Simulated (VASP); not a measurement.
Input of a VASP 6.6.1 run:

The input POSCAR:

```
BiB
1.0
    3.6371209351      0.0000000000      0.0000000000
   -1.8185604675      3.1498391264      0.0000000000
    0.0000000000      0.0000000000      6.4606040342
B Bi
2 2
Direct
    0.3333333333      0.6666666667      0.0051456707
    0.6666666667      0.3333333333      0.5051456707
    0.3333333333      0.6666666667      0.3698543293
    0.6666666667      0.3333333333      0.8698543293
```

INCAR.step1

```
PREC = Accurate
ENCUT = 520
ISMEAR = 0
SIGMA = 0.01
LREAL = F
LASPH = T
NELM = 80
NBANDS = 26
GGA = PE
ALGO = Normal
EDIFF = 1E-4
LWAVE = T
LCHARG = F
```

File INCAR.step2:

```
PREC = Accurate
ENCUT = 520
EDIFF = 1E-6
ISMEAR = 0
SIGMA = 0.01
LREAL = F
LASPH = T
NELM = 80
ALGO = Normal
ISIF = 2
LWAVE = F
LCHARG = F
METAGGA = R2SCAN
LMIXTAU = T
NBANDS = 26
ISTART = 1
```

KPOINTS

```
regular mesh
0
Gamma
  12 12 4
```

Potentials or basis: VASP PAW PBE potentials, release 64 (B, Bi_d).

The run is started by

```console
$ cat potpaw_PBE.64/B/POTCAR potpaw_PBE.64/Bi_d/POTCAR > POTCAR
$ cp INCAR.step1 INCAR
$ mpirun -np 1 vasp_std > vasp.out
$ cp INCAR.step2 INCAR
$ mpirun -np 1 vasp_std > vasp.out
```

Predict the largest force.

0.007 eV/Å.

What does it give for the band gap on the k mesh?

0.29 eV.

Forces in eV/Å, atoms in the order of the input:
```
B    0.000  0.000 -0.007
B    0.000  0.000 -0.007
Bi   0.000  0.000  0.007
Bi   0.000  0.000  0.007
```

Caveat: the cell differs from its parent crystal (epitaxial xy strain -5.9%); the structure was generated, so it needn't be the stable form of BiB; the PAW data sets were made with another functional, which shifts forces and pressure a little; spin-orbit coupling is left out, which moves the levels of the heavy elements. A k mesh can miss the band edges.

Run time: the r2SCAN single point behind this (4 atoms in its input) needed 3.4 min of wall time on one MPI rank of Intel Xeon Platinum 8488C (Sapphire Rapids). The host was shared with other jobs.
